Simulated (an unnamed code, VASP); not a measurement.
**RbCl: VASP beside the unnamed code**

```
Rb Cl
1.0
     0.00000    2.91030    2.91030
     2.91030    0.00000    2.91030
     2.91030    2.91030    0.00000
Rb Cl
1 1
Direct
  0.00000 0.00000 0.00000
  0.50000 0.50000 0.50000
```

Alike in both runs: task relaxation of cell and atoms; functional PBE; k mesh 10 × 10 × 10; occupations fermi-dirac, width 0.05 eV; no spin polarisation.

|  | VASP | unnamed code |
| --- | --- | --- |
| version | VASP 6.6.1 | unnamed code |
| potentials or method | VASP PAW PBE potentials, release 64 (Rb_sv, Cl) | PAW with the unnamed code's default frozen-core files, scalar-relativistic |
| plane-wave cutoff (eV) | 500 | 420 |
| valence electrons in the cell | 16 | 16 |

|  | VASP | unnamed code | unnamed code less VASP |
| --- | --- | --- | --- |
| relaxed volume (Å³/atom) | 37.67 | 37.56 | -0.110 |
| relaxed cell length with the largest relative difference (Å) | 4.741 | 4.736 | -0.0046 |

Noted on VASP's run: the volume moved by over 15 %.
